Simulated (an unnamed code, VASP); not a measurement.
In3Se in VASP and in the unnamed code

Contents of INCAR:

```
SYSTEM = In3Se
PREC = Accurate ; ENCUT = 520
EDIFF = 1E-6 ; ISMEAR = 0
SIGMA = 0.15 ; LREAL = .False.
LASPH = .True. ; NELM = 80
ALGO = Normal ; ISIF = 2
LWAVE = .False. ; LCHARG = .False.
GGA = PS ; IVDW = 12
NBANDS = 30
```

File KPOINTS:

```
regular mesh
0
Gamma
  10 10 10
  0 0 0
```

The input POSCAR:

```
In3Se
1.0
    4.6492005910      0.0000000000      0.0000000000
    0.0000000000      4.6492005910      0.0000000000
    0.0000000000      0.0000000000      4.3776872765
In Se
3 1
Direct
    0.0000000000      0.5000000000      0.5000000000
    0.5000000000      0.0000000000      0.5000000000
    0.5000000000      0.5000000000      0.0000000000
    0.0000000000      0.0000000000      0.0000000000
```

Input for the unnamed code:

```yaml
crystal:
  lattice:
    - [4.649200591, 0.0, 0.0]
    - [0.0, 4.649200591, 0.0]
    - [0.0, 0.0, 4.3776872765]
  atoms:
    - { symbol: In, position: [0.0, 0.5, 0.5] }
    - { symbol: In, position: [0.5, 0.0, 0.5] }
    - { symbol: In, position: [0.5, 0.5, 0.0] }
    - { symbol: Se, position: [0.0, 0.0, 0.0] }
basis:
  ecutwfc: 420
kpoints:
  mp_grid: { grid: [10, 10, 10] }
hamiltonian:
  xc: pbesol
  pseudopotentials: { kind: paw, paw: { folder: soft_1 } }
  dispersion: d3bj
scf:
  occupations: { method: gaussian, width: 0.15 }
output:
  forces: true
  stress: true
  eigenvalues: true
```

Alike in both runs: task single point; functional PBEsol; dispersion D3(BJ); k mesh 10 × 10 × 10; occupations gaussian, width 0.15 eV; no spin polarisation.

```csv
,VASP,unnamed code
version,VASP 6.6.1,unnamed code
potentials or method,"VASP PAW PBE potentials, release 64 (In_d, Se)","scalar-relativistic, plane waves, PAW"
plane-wave cutoff (eV),520,420
valence electrons in the cell,45,55
```

```csv
,VASP,unnamed code,unnamed code less VASP
gap on the k mesh at the Fermi level (eV),none,none,-
pressure (GPa),1.0,1.0,-0.01
"traceless stress, the component that is largest in VASP (GPa)",0.09,0.09,-0.001
```

VASP's potentials were made for PBE, not for PBEsol, and the unnamed code warns of the same on its side. A gap of «none» marks a metal or a gap that the smearing closes. VASP's potentials hold 45 valence electrons a cell and the unnamed code's 55, so a difference there can come from the potentials and not from the codes.

Time and hardware:

|  | VASP | unnamed code |
| --- | --- | --- |
| wall time | not given | 5.7 s |
| run on | 1 core | 2 threads |
| processor | AMD EPYC 9R45 (Zen 5) | Intel Xeon 6975P-C (Granite Rapids) |
| launch command | `mpirun -np 1 vasp_std > vasp.out` | `dft run input.yaml --threads 2 --pin off --max-ram 4096MiB --backend cpu --events-out ev --progress --plain --runs-dir out` |

Each run was timed once on a shared host, so it is rough. A run may also have computed things that aren't shown. The unnamed code was a development build.
